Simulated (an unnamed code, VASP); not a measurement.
**CO2: VASP beside the unnamed code**

```
CELL_PARAMETERS angstrom
0.00000 3.31355 3.31355
3.31355 0.00000 3.31355
3.31355 3.31355 0.00000
ATOMIC_POSITIONS crystal
C 0.00000 0.00000 0.00000
C 0.25000 0.25000 0.25000
O 0.62500 0.62500 0.62500
O 0.12500 0.62500 0.62500
O 0.62500 0.62500 0.12500
O 0.62500 0.12500 0.62500
```

Alike in both runs: task relaxation of cell and atoms; functional PBE; k mesh 4 × 4 × 4; occupations gaussian, width 0.1 eV; collinear spin.

```csv
,VASP,unnamed code
version,VASP 6.6.1,unnamed code
potentials or method,"VASP PAW PBE potentials, release 64 (C, O), cutoff 600 eV","scalar-relativistic, plane waves, PAW"
valence electrons in the cell,32,32
```

The unnamed code gave:

| Property | Result |
| --- | --- |
| gap on the k mesh at the Fermi level, each at its own relaxed structure (eV) | none |
| net moment per atom (μB) | 0.44 |
| size of the moment on the site where the two differ most (μB) | 0.66 |
| relaxed volume (Å³/atom) | 8.96 |
| relaxed cell length with the largest relative difference (Å) | 4.237 |

Problem. Estimate VASP's values.

Solution. gap on the k mesh at the Fermi level, each at its own relaxed structure (eV): none; net moment per atom (μB): 0.00; size of the moment on the site where the two differ most (μB): 0.00; relaxed volume (Å³/atom): 8.86; relaxed cell length with the largest relative difference (Å): 4.221.

The net moments are unlike, so the other rows may belong to different states. Site moments also hang on the region over which each program counts them. A gap of «none» marks a metal or a gap that the smearing closes.

The k mesh is coarse, so the values compare programs but aren't converged. Noted on VASP's run: the volume moved by over 15 %.

Time and hardware:

|  | VASP | unnamed code |
| --- | --- | --- |
| wall time | not given | 15 s |
| run on | 1 core | 1 thread |
| processor | Intel Xeon 6975P-C (Granite Rapids) | Intel Xeon 6975P-C (Granite Rapids) |
| launch command | `mpirun -np 1 vasp_std > vasp.out` | `dft run input.yaml --threads 1 --pin off --max-ram 2560MiB --backend cpu --events-out ev --progress --plain --runs-dir out` |

Each time is that of a single run on a shared host, so it is rough. The unnamed code's time covers its whole relaxation, of 8 steps. The unnamed code was a development build.
